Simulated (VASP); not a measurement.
Wanted: the native input for a VASP 6.6.1 run.

| Property | Result |
| --- | --- |
| Task | electric field gradients |
| Functional | LDA |
| Potentials or basis | VASP PAW LDA potentials, release 64 (Al, Sc_sv) |
| Cutoff | 520 eV |
| k mesh | 14 × 14 × 14 |
| Occupations | fermi-dirac, width 0.05 eV |
| Spin | no spin polarisation |
| Dipole correction | no |
| Further INCAR settings | ALGO = Normal; EDIFF = 1e-08; NBANDS = 14 |

The structure of ScAl (L11 type) lies in POSCAR:

```
ScAl
1.0
    1.5828569181     -0.9138628677      4.5104015995
    0.0000000000      1.8277257355      4.5104015995
   -1.5828569181     -0.9138628677      4.5104015995
Al Sc
1 1
Direct
    0.0000000000      0.0000000000      0.0000000000
    0.5000000000      0.5000000000      0.5000000000
```

These files were run (other wordings do the same):

INCAR

```
SYSTEM = ScAl
PREC = Accurate
ENCUT = 520
EDIFF = 1E-8
ISMEAR = -1
SIGMA = 0.05
LREAL = .False.
LASPH = .True.
NELM = 60
ALGO = Normal
ISIF = 2
LWAVE = .False.
LCHARG = .False.
GGA = CA
LEFG = .True.
NBANDS = 14
```

KPOINTS

```
regular mesh
0
Gamma
  14 14 14
  0 0 0
```

Potentials or basis: VASP PAW LDA potentials, release 64 (Al, Sc_sv).

The run is started by

```console
$ cat potpaw_LDA.64/Al/POTCAR potpaw_LDA.64/Sc_sv/POTCAR > POTCAR
$ mpirun -np 1 vasp_std > vasp.out
```

It gave:

| Property | Result |
| --- | --- |
| Pressure | 0.2 GPa |
| Band gap on the k mesh | zero (bands 7 and 8 overlap by 1.59 eV) |
| Largest electric field gradient by atom | Al -42.8; Sc +23.0 V/Å² |

Caveat: without QUAD_EFG the Cq values of the log hold for a quadrupole moment of 1 mb, not for the nuclei.

Wall time 3.9 min on 1 thread of AMD EPYC 7R13 Processor (Zen 3), with other jobs on the host, peak memory 0.27 GiB.
